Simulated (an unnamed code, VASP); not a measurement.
Cd in VASP and in the unnamed code

```
CELL_PARAMETERS angstrom
2.97887 0.00000 0.00000
-1.48944 2.57978 0.00000
0.00000 0.00000 5.61765
ATOMIC_POSITIONS crystal
Cd 0.33333 0.66667 0.25000
Cd 0.66667 0.33333 0.75000
```

Alike in both runs: task electric field gradients; functional LDA; k mesh 16 × 16 × 7; occupations fermi-dirac, width 0.05 eV; no spin polarisation.

```csv
,VASP,unnamed code
version,VASP 6.6.1,unnamed code
potentials or method,"VASP PAW LDA potentials, release 64 (Cd_sv_GW)","PAW with the unnamed code's default frozen-core files, scalar-relativistic"
plane-wave cutoff (eV),470,420
valence electrons in the cell,40,40
```

|  | VASP | unnamed code | unnamed code less VASP |
| --- | --- | --- | --- |
| size of Vzz on the site where it differs most (V/Å²) | 78.9 | 72.2 | -6.71 |

LDA's correlation is that of Perdew and Zunger in VASP and of Perdew and Wang (1992) in the unnamed code.

How long it took:

|  | VASP | unnamed code |
| --- | --- | --- |
| wall time | not given | 6.4 s |
| run on | 1 core | 1 thread |
| processor | AMD EPYC 9R45 (Zen 5) | AMD EPYC 7R43 (Zen 3) |
| launch command | `mpirun -np 1 vasp_std > vasp.out` | `dft run input.yaml --threads 1 --pin off --max-ram 2048MiB --backend cpu --events-out ev --progress --plain --runs-dir out` |

Each time is that of a single run on a shared host, so it is rough. A time includes anything else that the run computed. The unnamed code was a development build. These times show the scale of the cost.
